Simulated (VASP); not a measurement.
Input of a VASP 6.6.1 run:

File INCAR:

```
SYSTEM = Rb3Pt
ALGO = Normal
EDIFF = 1E-6
ENCUT = 500
GGA = PE
GGA_COMPAT = .False.
ISIF = 2
ISMEAR = -1
LASPH = .True.
LCHARG = .True.
LELF = .True.
LREAL = .False.
LVHAR = .True.
LWAVE = .False.
NBANDS = 26
NELM = 120
PREC = Accurate
SIGMA = 0.1
```

The input KPOINTS:

```
k-points
0
Gamma
  4 4 4
  0 0 0
```

The input POSCAR:

```
Rb3Pt
1.0
    5.3865382987      0.0000000000      0.0000000000
    0.0000000000      5.3865382987      0.0000000000
    0.0000000000      0.0000000000      5.3865382987
Rb Pt
3 1
Direct
    0.0000000000      0.0000000000      0.5000000000
    0.0000000000      0.5000000000      0.0000000000
    0.5000000000      0.0000000000      0.0000000000
    0.5000000000      0.5000000000      0.5000000000
```

Potentials or basis: VASP PAW PBE potentials, release 64 (Rb_sv, Pt).

Launch:

```sh
$ cat potpaw_PBE.64/Rb_sv/POTCAR potpaw_PBE.64/Pt/POTCAR > POTCAR
$ mpirun -np 1 vasp_std > vasp.out
```

Q: Estimate the pressure.

A: 0.6 GPa.

Q: Estimate the band gap on the k mesh.

A: Zero (an odd number of electrons rules out a gap without spin polarisation).

Caveat: spin-orbit coupling is left out, which moves the levels of the heavy elements.

Time and hardware: the PBE single point behind this (4 atoms in its input) took 43 s of wall time on one MPI rank of Intel Xeon 8481C. The host was shared with other jobs, which can slow a run.
